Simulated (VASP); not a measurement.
Wanted: the native input for a VASP 6.6.1 run.

* Task: single point
* Functional: LDA
* Potentials or basis: VASP PAW LDA potentials, release 64 (Li_sv, Mg)
* Cutoff: 750 eV
* k mesh: 7 × 5 × 4
* Occupations: gaussian, width 0.1 eV
* Spin: no spin polarisation
* Dipole correction: no
* Further INCAR settings: ALGO = Normal; EDIFF = 1e-06; NBANDS = 14

The structure of Li3Mg lies in POSCAR:

```
Li3Mg
1.0
    3.4480192833      0.0000000000      0.0000000000
    0.0000000000      4.7150258443      0.0000000000
    0.0000000000      0.0000000000      4.6555286132
Li Mg
3 1
Direct
    0.0000000000      0.0000000000      0.9165246439
    0.5000000000      0.0000000000      0.4165452904
    0.5000000000      0.5000000000      0.9167973417
    0.0000000000      0.5000000000      0.4167997240
```

The input as run:

INCAR

```
SYSTEM = Li3Mg
PREC     = Accurate       ! precision mode
ENCUT    = 750            ! plane-wave cutoff, eV
EDIFF    = 1E-6           ! SCF threshold, eV
ISMEAR   = 0              ! smearing method
SIGMA    = 0.1            ! smearing width, eV
LREAL    = .FALSE.        ! projectors in reciprocal space
LASPH    = .TRUE.         ! aspherical terms in the spheres
NELM     = 120            ! most SCF steps
ALGO     = Normal         ! electronic algorithm
ISIF     = 2              ! what is computed and relaxed
LWAVE    = .FALSE.        ! write WAVECAR
LCHARG   = .TRUE.         ! write CHGCAR
LELF     = .TRUE.         ! ELF
LVHAR    = .TRUE.       
NBANDS   = 14             ! bands
GGA_COMPAT= .FALSE.
```

KPOINTS

```
regular mesh
0
G
  7 5 4
  0 0 0
```

Potentials or basis: VASP PAW LDA potentials, release 64 (Li_sv, Mg).

Launch:

```console
$ cat potpaw_LDA.64/Li_sv/POTCAR potpaw_LDA.64/Mg/POTCAR > POTCAR
$ mpirun -np 1 vasp_std > vasp.out
```

Results of the run:

```json
{
 "Pressure": "-0.2 GPa",
 "Band gap on the k mesh": "zero (an odd number of electrons rules out a gap without spin polarisation)"
}
```

Run time: 41 s on 1 thread of Intel Xeon 8481C, on a shared host, peak memory 0.22 GiB.
